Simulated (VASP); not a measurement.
Wanted: the native input for a VASP 6.6.1 run.

| Property | Result |
| --- | --- |
| Task | single point |
| Functional | PBE |
| Potentials or basis | VASP PAW PBE potentials, release 64 (Be, Rh_pv) |
| Cutoff | 520 eV |
| k mesh | 8 × 8 × 8 |
| Occupations | gaussian, width 0.1 eV |
| Spin | no spin polarisation |
| Dipole correction | no |
| Further INCAR settings | ALGO = Fast; EDIFF = 1e-06; NBANDS = 41 |

The structure of BeRh2 lies in POSCAR:

```
BeRh2
1.0
   -1.6913681310      1.6913681310      5.8808451788
    1.6913681310     -1.6913681310      5.8808451788
    1.6913681310      1.6913681310     -5.8808451788
Be Rh
2 4
Direct
    0.0000000000      0.0000000000      0.0000000000
    0.7500000000      0.2500000000      0.5000000000
    0.4165000000      0.4165000000      0.0000000000
    0.1665000000      0.6665000000      0.5000000000
    0.3335000000      0.8335000000      0.5000000000
    0.5835000000      0.5835000000      0.0000000000
```

The input as run:

INCAR

```
PREC = Accurate
ENCUT = 520
EDIFF = 1E-6
ISMEAR = 0
SIGMA = 0.1
LREAL = False
LASPH = True
NELM = 60
ALGO = Fast
ISIF = 2
LWAVE = False
LCHARG = False
GGA = PE
NBANDS = 41
```

KPOINTS

```
regular mesh
0
Gamma
  8 8 8
```

Potentials or basis: VASP PAW PBE potentials, release 64 (Be, Rh_pv).

Run with:

```sh
$ cat potpaw_PBE.64/Be/POTCAR potpaw_PBE.64/Rh_pv/POTCAR > POTCAR
$ mpirun -np 1 vasp_std > vasp.out
```

Results of the run:

The pressure is 167.0 GPa, the largest force is 1.798 eV/Å and the band gap on the k mesh is zero (bands 32 and 33 overlap by 1.60 eV).

Caveat: atoms lie so close that the PAW spheres overlap strongly, which falsifies energies and pressures; the stress differs along the axes, from 129 to 243 GPa; forces of over 1 eV/Å act on the atoms, so gaps and moduli don't describe the material at rest.

Run time: 4.7 min on 1 thread of AMD EPYC 9R45 (Zen 5) (shared host), peak memory 0.35 GiB.
